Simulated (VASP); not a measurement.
A run of VASP 6.6.1 is set up as follows.

INCAR

```
SYSTEM = LiPr3N2
  ALGO = Normal
  EDIFF = 1E-6
  ENCUT = 750
  GGA = PE
  GGA_COMPAT = .False.
  ISIF = 2
  ISMEAR = 0
  LASPH = .True.
  LCHARG = .True.
  LELF = .True.
  LMAXMIX = 6
  LREAL = .False.
  LVHAR = .True.
  LWAVE = .False.
  NBANDS = 32
  NELM = 200
  PREC = Accurate
  SIGMA = 0.2
```

Contents of KPOINTS:

```
k-points
0
Gamma
  4 4 3
  0 0 0
```

File POSCAR:

```
LiPr3N2
1.0
    6.3148214133      0.0000000000      0.0000000000
   -3.1574107067      5.4687957643      0.0000000000
    0.0000000000      0.0000000000      4.9022527904
Li Pr N
1 3 2
Direct
    0.6666666667      0.3333333333      0.1936521087
    0.4979094835      0.5020905165      0.6937226374
    0.4979094835     -0.0041810330      0.6937226374
    1.0041810330      0.5020905165      0.6937226374
    0.0000000000      0.0000000000      0.5707078861
    0.0000000000      0.0000000000      0.8165629631
```

Potentials or basis: VASP PAW PBE potentials, release 64 (Li_sv, Pr_3, N), 4f in core.

The run is started by

```console
$ cat potpaw_PBE.64/Li_sv/POTCAR potpaw_PBE.64/Pr_3/POTCAR potpaw_PBE.64/N/POTCAR > POTCAR
$ mpirun -np 1 vasp_std > vasp.out
```

Question: Predict the band gap on the k mesh.

Answer: Zero (bands 23 and 24 overlap by 1.02 eV).

Question: Predict the pressure.

Answer: 0.4 GPa.

Question: Estimate the largest force.

Answer: 0.471 eV/Å.

Forces on the atoms (eV/Å):
```
Li   0.000  0.000  0.002
Pr  -0.004  0.003 -0.001
Pr   0.000 -0.005 -0.001
Pr   0.004  0.003 -0.001
N    0.000  0.000 -0.471
N    0.000  0.000  0.471
```

Caveat: the k points lie up to 0.43 Å⁻¹ apart, too coarse for converged energies and pressures of a metal; the standard files for N, O and F lose accuracy on very short bonds; spin-orbit coupling is left out, which moves the levels of the heavy elements; the 4f electrons are frozen in the core, so they carry no moment and show no levels; the run has no spin polarisation. With open d or f shells a metallic result of PBE can be an artefact of self-interaction; +U or a hybrid may open a gap.

Timing: the PBE single point behind this (6 atoms in its input) took 59 s (wall time) on one MPI rank of Intel Xeon 6975P-C (Granite Rapids). The host was shared with other jobs.
